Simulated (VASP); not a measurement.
# CdTe in VASP: notebook

The runs below take CdTe through single point, with PBE+D3(BJ).

All numbers are computed with VASP 6.6.1; they aren't measurements. Logs are shortened: lines on timing, memory, paths and dates and some standing lists are left out, and cuts for length are marked.

## 1. The cell of the first run

The cell holds a slab with vacuum, 2 atoms: a = 4.509 Å, b = 4.509 Å, c = 28.000 Å, α = 90.00°, β = 90.00°, γ = 120.00°.

## 2. Single point, PBE+D3(BJ)

INCAR reads:

```
SYSTEM = CdTe
ALGO = Normal
DIPOL = 0.5 0.5 0.500
EDIFF = 1E-6
ENCUT = 400
GGA = PE
GGA_COMPAT = .False.
IDIPOL = 3
ISIF = 2
ISMEAR = 0
IVDW = 12
LASPH = .True.
LCHARG = .True.
LDIPOL = .True.
LELF = .True.
LREAL = .False.
LVACPOTAV = .True.
LVHAR = .True.
LWAVE = .False.
NBANDS = 16
NELM = 120
NELMDL = -8
PREC = Accurate
SIGMA = 0.02
```

KPOINTS reads:

```
k-points
0
Gamma
  9 9 1
  0 0 0
```

POSCAR reads:

```
CdTe
1.0
    4.5090000000      0.0000000000      0.0000000000
   -2.2545000000      3.9049085457      0.0000000000
    0.0000000000      0.0000000000     28.0000000000
Cd Te
1 1
Direct
    0.3333333333      0.6666666667      0.5178571429
    0.6666666667      0.3333333333      0.4821428571
```

Potentials or basis: VASP PAW PBE potentials, release 64 (Cd, Te).

Command:

```console
cat potpaw_PBE.64/Cd/POTCAR potpaw_PBE.64/Te/POTCAR > POTCAR
mpirun -np 1 vasp_std > vasp.out
```

OUTCAR:

```text
SYSTEM = CdTe
   EDIFF = 1E-6
   ENCUT = 400
   GGA = PE
   ISIF = 2
   ISMEAR = 0
   IVDW = 12
   LASPH = .True.
   LREAL = .False.
   NELM = 120
   NELMDL = -8
   PREC = Accurate
 IVDW          = 12

 ion  position               nearest neighbor table
   1  0.333  0.667  0.518-   2 2.79   2 2.79   2 2.79
   2  0.667  0.333  0.482-   1 2.79   1 2.79   1 2.79

  LATTYP: Found a hexagonal cell.
 ALAT       =     4.5090000000
 C/A-ratio  =     6.2098026170

  Lattice vectors:

 A1 = (   4.5090000000,   0.0000000000,   0.0000000000)
 A2 = (  -2.2545000000,   3.9049085457,   0.0000000000)
 A3 = (   0.0000000000,   0.0000000000,  28.0000000000)

Analysis of symmetry for initial positions (statically):
=====================================================================
 Subroutine PRICEL returns:
 Original cell was already a primitive cell.

 Routine SETGRP: Setting up the symmetry group for a
 hexagonal supercell.

 Subroutine GETGRP returns: Found  6 space group operations
 (whereof  6 operations were pure point group operations)
 out of a pool of 24 trial point group operations.

The static configuration has the point symmetry C_3v.

Analysis of symmetry for dynamics (positions and initial velocities):
=====================================================================
 Subroutine PRICEL returns:
 Original cell was already a primitive cell.

 Routine SETGRP: Setting up the symmetry group for a
 hexagonal supercell.

 Subroutine GETGRP returns: Found  6 space group operations
 (whereof  6 operations were pure point group operations)
 out of a pool of 24 trial point group operations.

The dynamic configuration has the point symmetry C_3v.

 Subroutine INISYM returns: Found  6 space group operations
 (whereof  6 operations are pure point group operations),
 and found     1 'primitive' translations

----------------------------------------------------------------------------------------

                                     Primitive cell

  volume of cell :     493.0025

  direct lattice vectors                    reciprocal lattice vectors
     4.509000000  0.000000000  0.000000000     0.221778665  0.128043972  0.000000000
    -2.254500000  3.904908546  0.000000000     0.000000000  0.256087944  0.000000000
     0.000000000  0.000000000 28.000000000     0.000000000  0.000000000  0.035714286

  length of vectors
     4.509000000  4.509000000 28.000000000     0.256087944  0.256087944  0.035714286

  position of ions in fractional coordinates (direct lattice)
     0.333333333  0.666666667  0.517857143
     0.666666667  0.333333333  0.482142857

  ion indices of the primitive-cell ions
   primitive index   ion index
                 1           1
                 2           2

----------------------------------------------------------------------------------------

 KPOINTS: k-points

Automatic generation of k-mesh.
 Grid dimensions read from file:
 generate k-points for:    9    9    1

 Generating k-lattice:

  Cartesian coordinates                     Fractional coordinates (reciprocal lattice)
     0.024642074  0.014227108  0.000000000     0.111111111  0.000000000  0.000000000
     0.000000000  0.028454216  0.000000000     0.000000000  0.111111111  0.000000000
     0.000000000  0.000000000  0.035714286     0.000000000  0.000000000  1.000000000

  Length of vectors
     0.028454216  0.028454216  0.035714286

  Shift w.r.t. Gamma in fractional coordinates (k-lattice)
     0.000000000  0.000000000  0.000000000

 Subroutine IBZKPT returns following result:
 ===========================================

 Found     12 irreducible k-points:

 Following reciprocal coordinates:
            Coordinates               Weight
  0.000000  0.000000  0.000000      1.000000
  0.111111 -0.000000  0.000000      6.000000
  0.222222 -0.000000  0.000000      6.000000
  0.333333  0.000000  0.000000      6.000000
  0.444444 -0.000000  0.000000      6.000000
  0.111111  0.111111  0.000000      6.000000
  0.222222  0.111111  0.000000     12.000000
  0.333333  0.111111  0.000000     12.000000
  0.444444  0.111111  0.000000      6.000000
  0.222222  0.222222  0.000000      6.000000
  0.333333  0.222222  0.000000     12.000000
  0.333333  0.333333  0.000000      2.000000
   k-points           NKPTS =     12   k-points in BZ     NKDIM =     12   number of bands    NBANDS=     16
   number of dos      NEDOS =    301   number of ions     NIONS =      2
   total plane-waves  NPLWV = 172800
   dimension x,y,z NGX =    30 NGY =   30 NGZ =  192
   dimension x,y,z NGXF=    60 NGYF=   60 NGZF=  384
   ions per type =               1   1
   NGX,Y,Z   is equivalent  to a cutoff of  11.06, 11.06, 11.40 a.u.
   NGXF,Y,Z  is equivalent  to a cutoff of  22.12, 22.12, 22.80 a.u.
 SYSTEM =  CdTe
   PREC   = accura    normal or accurate (medium, high low for compatibility)
   ISTART =      0    job   : 0-new  1-cont  2-samecut
   ICHARG =      2    charge: 1-file 2-atom 10-const
   ISPIN  =      1    spin polarized calculation?
   LNONCOLLINEAR =      F non collinear calculations
   LSORBIT =      F    spin-orbit coupling
   LASPH  =      T    aspherical Exc in radial PAW
   ENCUT  =  400.0 eV  29.40 Ry    5.42 a.u.   7.35  7.35 45.66*2*pi/ulx,y,z
   NELM   =    120;   NELMIN=  2; NELMDL= -8     # of ELM steps
   EDIFF  = 0.1E-05   stopping-criterion for ELM
   LREAL  =      F    real-space projection
   EDIFFG = 0.1E-04   stopping-criterion for IOM
   NSW    =      0    number of steps for IOM
   IBRION =     -1    ionic relax: 0-MD 1-quasi-New 2-CG
   NFREE  =      0    steps in history (QN), initial steepest desc. (CG)
   ISIF   =      2    stress and relaxation
   ISYM   =      2    0-nonsym 1-usesym 2-fastsym
   POTIM  = 0.5000    time-step for ionic-motion
   TEBEG  =    0.0;   TEEND  =   0.0 temperature during run
   PSTRESS=    0.0 pullay stress
   NELECT =      18.0000    total number of electrons
   NUPDOWN=      -1.0000    fix difference up-down
   EMIN   =  10.00;   EMAX   =-10.00  energy-range for DOS
   EFERMI =   0.00;   METHOD = LEGACY
   ISMEAR =     0;   SIGMA  =   0.02  broadening in eV -4-tet -1-fermi 0-gaus
   EFERMI_NEDOS =   21; number of points for ismear=-14 and -15
   IALGO  =     38    algorithm
   IMIX   =      4    mixing-type and parameters
     AMIX     =   0.40;   BMIX     =  1.00
     AMIX_MAG =   1.60;   BMIX_MAG =  1.00
  volume/ion in A,a.u.               =     246.50      1663.47
  Fermi-wavevector in a.u.,A,eV,Ry     =   0.543104  1.026317  4.013194  0.294961
  Thomas-Fermi vector in A             =   1.571431
   LORBIT       =      0    0 simple, 1 ext, 2 COOP (PROOUT), +10 PAW based schemes
   GGA     = PE    functional components
   LHFCALC =     F    Hartree Fock is set to
   AEXX    =    0.0000 exact exchange contribution
   IVDW    =    12    specifies the selected vdW correction
   LEPSILON=     F    determine dielectric tensor
   LRPA    =     F    only Hartree local field effects (RPA)
 non-spin polarized calculation
 Gauss-broadening in eV      SIGMA  =   0.02
  energy-cutoff  :      400.00
  volume of cell :      493.00
 maximum number of plane-waves:      9037
 NGX is ok and might be reduce to    30
   NGX = 15   NGY = 15   NGZ = 91

 dipolmoment           0.000000      0.000000      0.000002 electrons x Angstroem

 number of electron      18.0000000 magnetization

 dipolmoment           0.000000      0.000000     -0.137158 electrons x Angstroem

 Free energy of the ion-electron system (eV)
  ---------------------------------------------------
  ext. energy  EPLUGINS =         0.00000000
  ---------------------------------------------------
  free energy    TOTEN  =        -4.16072037 eV

  energy without entropy =       -4.16072037  energy(sigma->0) =       -4.16072037

 E-fermi :  -3.5825     XC(G=0):  -1.6185

 val. band max:       -3.7161722949   @ k =   0.0000   0.0000   0.0000
 cond. band min:      -2.2613076666   @ k =   0.0000   0.0000   0.0000
 fundamental gap:      1.4548646283
 Fermi energy:        -3.5824958416

 k-point     1 :       0.0000    0.0000    0.0000
  band No.  band energies     occupation
      1     -14.3228      2.00000
      2     -11.9426      2.00000
      3     -11.9426      2.00000
      4     -11.7437      2.00000
      5     -11.7437      2.00000
      6     -11.7422      2.00000
[... 8 lines left out ...]
     15       1.6840      0.00000
     16       1.6840      0.00000

 k-point     2 :       0.1111   -0.0000    0.0000
  band No.  band energies     occupation
      1     -14.2898      2.00000
      2     -11.9340      2.00000
      3     -11.9254      2.00000
      4     -11.7509      2.00000
      5     -11.7409      2.00000
      6     -11.7147      2.00000
[... 8 lines left out ...]
     15       1.5830      0.00000
     16       1.8328      0.00000

 k-point     3 :       0.2222   -0.0000    0.0000
  band No.  band energies     occupation
      1     -14.2076      2.00000
      2     -11.9146      2.00000
      3     -11.8836      2.00000
      4     -11.7589      2.00000
      5     -11.7310      2.00000
      6     -11.6324      2.00000
[... 8 lines left out ...]
     15       1.9283      0.00000
     16       2.2289      0.00000

 k-point     4 :       0.3333    0.0000    0.0000
  band No.  band energies     occupation
      1     -14.1176      2.00000
      2     -11.8971      2.00000
      3     -11.8491      2.00000
      4     -11.7620      2.00000
      5     -11.7142      2.00000
      6     -11.4800      2.00000
[... 8 lines left out ...]
     15       2.4994      0.00000
     16       2.8134      0.00000
[... 96 lines left out ...]
 k-point    10 :       0.2222    0.2222    0.0000
  band No.  band energies     occupation
      1     -14.0802      2.00000
      2     -11.8994      2.00000
      3     -11.8261      2.00000
      4     -11.7642      2.00000
      5     -11.7171      2.00000
      6     -11.3803      2.00000
[... 8 lines left out ...]
     15       2.2759      0.00000
     16       2.8341      0.00000

 k-point    11 :       0.3333    0.2222    0.0000
  band No.  band energies     occupation
      1     -14.0388      2.00000
      2     -11.8965      2.00000
      3     -11.8114      2.00000
      4     -11.7604      2.00000
      5     -11.7160      2.00000
      6     -11.2438      2.00000
[... 8 lines left out ...]
     15       3.0007      0.00000
     16       3.1668      0.00000

 k-point    12 :       0.3333    0.3333    0.0000
  band No.  band energies     occupation
      1     -14.0251      2.00000
      2     -11.8979      2.00000
      3     -11.7997      2.00000
      4     -11.7592      2.00000
      5     -11.7232      2.00000
      6     -11.1888      2.00000
[... 8 lines left out ...]
     15       3.1972      0.00000
     16       3.5939      0.00000

------------------------ aborting loop because EDIFF is reached ----------------------------------------

 Edisp (eV)   -0.32805

 E8    (eV) :    -0.1583

  FORCE on cell =-STRESS in cart. coord.  units (eV):
  Direction    XX          YY          ZZ          XY          YZ          ZX
  --------------------------------------------------------------------------------------
  -------------------------------------------------------------------------------------
  Total       0.24366     0.24366    -0.67614     0.00000     0.00000     0.00000
  in kB       0.79187     0.79187    -2.19734     0.00000     0.00000     0.00000
  external pressure =       -0.20 kB  Pullay stress =        0.00 kB

 VOLUME and BASIS-vectors are now :
 -----------------------------------------------------------------------------
  energy-cutoff  :      400.00
  volume of cell :      493.00
      direct lattice vectors                 reciprocal lattice vectors
     4.509000000  0.000000000  0.000000000     0.221778665  0.128043972  0.000000000
    -2.254500000  3.904908546  0.000000000     0.000000000  0.256087944  0.000000000
     0.000000000  0.000000000 28.000000000     0.000000000  0.000000000  0.035714286

 POSITION                                       TOTAL-FORCE (eV/Angst)
 -----------------------------------------------------------------------------------
     -0.00000      2.60327     14.50000         0.000000     -0.000000     -0.546886
      2.25450      1.30164     13.50000        -0.000000      0.000000      0.546886
 -----------------------------------------------------------------------------------
    total drift:                                0.000000     -0.000000     -0.000838

  FREE ENERGIE OF THE ION-ELECTRON SYSTEM (eV)
  ---------------------------------------------------
  free  energy   TOTEN  =        -4.4887659014 eV

  energy  without entropy=       -4.4887659014  energy(sigma->0) =       -4.48876590

 vacuum level on the upper side and lower side of the slab         0.257         1.667
```

Wall time 2.8 min (1 thread of Intel Xeon (Emerald Rapids), shared host); peak memory 0.43 GiB.

Results:

```
Free energy                : -4.4888 eV
Largest force              : 0.547 eV/Å
Band gap on the k mesh     : 1.45 eV
Dispersion energy per atom : -0.164 eV
```

Forces in eV/Å, atoms in the order of the input:
```
Cd   0.000  0.000 -0.547
Te   0.000  0.000  0.547
```

Levels at points of the mesh, in eV from the valence-band top:
```tsv
k point	band 6	band 7	band 8	band 9	band 10	band 11	band 12	band 13
(0.00, 0.00, 0.00)	-8.03	-2.33	0.00	0.00	1.45	3.03	4.12	4.63
```

Caveat: spin-orbit coupling is left out, which moves the levels of the heavy elements.

## 3. Single point, PBE+D3(BJ)

This run uses another cell than the first one.

INCAR reads:

```
PREC = Accurate
ENCUT = 400
EDIFF = 1E-6
ISMEAR = 0
SIGMA = 0.02
LREAL = False
LASPH = True
NELM = 120
ALGO = Normal
ISIF = 2
LWAVE = False
LCHARG = False
LDIPOL = True
IDIPOL = 3
DIPOL = 0.5 0.5 0.500
GGA = PE
IVDW = 12
NBANDS = 16
GGA_COMPAT = False
NELMDL = -8
```

KPOINTS reads:

```
Automatic mesh
0
Gamma
  9 9 1
```

POSCAR reads:

```
CdTe
1.0
    4.8700000000      0.0000000000      0.0000000000
   -2.4350000000      4.2175437164      0.0000000000
    0.0000000000      0.0000000000     28.0000000000
Cd Te
1 1
Direct
    0.3333333333      0.6666666667      0.5101964286
    0.6666666667      0.3333333333      0.4898035714
```

Potentials or basis: VASP PAW PBE potentials, release 64 (Cd, Te).

Command:

```console
cat potpaw_PBE.64/Cd/POTCAR potpaw_PBE.64/Te/POTCAR > POTCAR
mpirun -np 1 vasp_std > vasp.out
```

OUTCAR:

```text
PREC = Accurate
   ENCUT = 400
   EDIFF = 1E-6
   ISMEAR = 0
   LREAL = False
   LASPH = True
   NELM = 120
   ISIF = 2
   GGA = PE
   IVDW = 12
   NELMDL = -8
 IVDW          = 12

 ion  position               nearest neighbor table
   1  0.333  0.667  0.510-   2 2.87   2 2.87   2 2.87
   2  0.667  0.333  0.490-   1 2.87   1 2.87   1 2.87

  LATTYP: Found a hexagonal cell.
 ALAT       =     4.8700000000
 C/A-ratio  =     5.7494866530

  Lattice vectors:

 A1 = (   4.8700000000,   0.0000000000,   0.0000000000)
 A2 = (  -2.4350000000,   4.2175437164,   0.0000000000)
[... 410 lines left out ...]

  FORCE on cell =-STRESS in cart. coord.  units (eV):
  Direction    XX          YY          ZZ          XY          YZ          ZX
  --------------------------------------------------------------------------------------
  -------------------------------------------------------------------------------------
  Total      -2.27249    -2.27249    -0.26009     0.00000     0.00000     0.00000
  in kB      -6.33090    -6.33090    -0.72459     0.00000     0.00000     0.00000
  external pressure =       -4.46 kB  Pullay stress =        0.00 kB

 VOLUME and BASIS-vectors are now :
 -----------------------------------------------------------------------------
  energy-cutoff  :      400.00
  volume of cell :      575.10
      direct lattice vectors                 reciprocal lattice vectors
     4.870000000  0.000000000  0.000000000     0.205338809  0.118552417  0.000000000
    -2.435000000  4.217543716  0.000000000     0.000000000  0.237104833  0.000000000
     0.000000000  0.000000000 28.000000000     0.000000000  0.000000000  0.035714286

 POSITION                                       TOTAL-FORCE (eV/Angst)
 -----------------------------------------------------------------------------------
     -0.00000      2.81170     14.28550         0.000000      0.000000     -0.226052
      2.43500      1.40585     13.71450        -0.000000     -0.000000      0.226052
 -----------------------------------------------------------------------------------
    total drift:                                0.000000      0.000000     -0.000327

  FREE ENERGIE OF THE ION-ELECTRON SYSTEM (eV)
  ---------------------------------------------------
  free  energy   TOTEN  =        -4.5212187840 eV

  energy  without entropy=       -4.5212187840  energy(sigma->0) =       -4.52121878

 vacuum level on the upper side and lower side of the slab         0.479         1.254
```

Wall time 2.7 min (1 thread of Intel Xeon 8481C, shared host); peak memory 0.47 GiB.

What came out:

```yaml
Free_energy: -4.5212 eV
Largest_force: 0.226 eV/Å
Band_gap_on_the_k_mesh: 1.02 eV
Dispersion_energy_per_atom: -0.136 eV
```

Forces in eV/Å, atoms in the order of the input:
```
Cd   0.000  0.000 -0.226
Te   0.000  0.000  0.226
```

Caveat: spin-orbit coupling is left out, which moves the levels of the heavy elements.

(Continued in part 2 of 2.)
